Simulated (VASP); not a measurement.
Wanted: the native input for a VASP 6.6.1 run.

* Task: single point
* Functional: PBE
* Potentials or basis: VASP PAW PBE potentials, release 64 (C, Mg_sv)
* Cutoff: 840 eV
* k mesh: 6 × 6 × 6
* Occupations: methfessel-paxton, width 0.5 eV
* Spin: no spin polarisation
* Dipole correction: no
* Further INCAR settings: ALGO = Normal; EDIFF = 1e-06; NBANDS = 19

The structure of Mg2C lies in POSCAR:

```
Mg2C
1.0
    0.0000000000      2.7109426181      2.7109426181
    2.7109426181      0.0000000000      2.7109426181
    2.7109426181      2.7109426181      0.0000000000
C Mg
1 2
Direct
    0.0000000000      0.0000000000      0.0000000000
    0.2500000000      0.2500000000      0.2500000000
    0.7500000000      0.7500000000      0.7500000000
```

One way to write it, as run:

INCAR

```
SYSTEM = Mg2C
  PREC = Accurate
  ENCUT = 840
  EDIFF = 1E-6
  ISMEAR = 1
  SIGMA = 0.5
  LREAL = .False.
  LASPH = .True.
  NELM = 120
  ALGO = Normal
  ISIF = 2
  LWAVE = .False.
  LCHARG = .False.
  GGA = PE
  NBANDS = 19
  GGA_COMPAT = .False.
```

KPOINTS

```
Automatic mesh
0
Gamma
  6 6 6
  0 0 0
```

Potentials or basis: VASP PAW PBE potentials, release 64 (C, Mg_sv).

Command:

```bash
$ cat potpaw_PBE.64/C/POTCAR potpaw_PBE.64/Mg_sv/POTCAR > POTCAR
$ mpirun -np 1 vasp_std > vasp.out
```

Results of the run:

```json
{
 "Pressure": "1.7 GPa",
 "Band gap on the k mesh": "0.74 eV (least direct gap 1.50 eV)"
}
```

Caveat: the structure was generated, so it needn't be the stable form of Mg2C; semilocal functionals underestimate gaps, and a narrow one can read as zero.

Run time: 17 s on 1 thread of AMD EPYC 7R13 Processor (Zen 3), with other jobs on the host, peak memory 0.17 GiB.
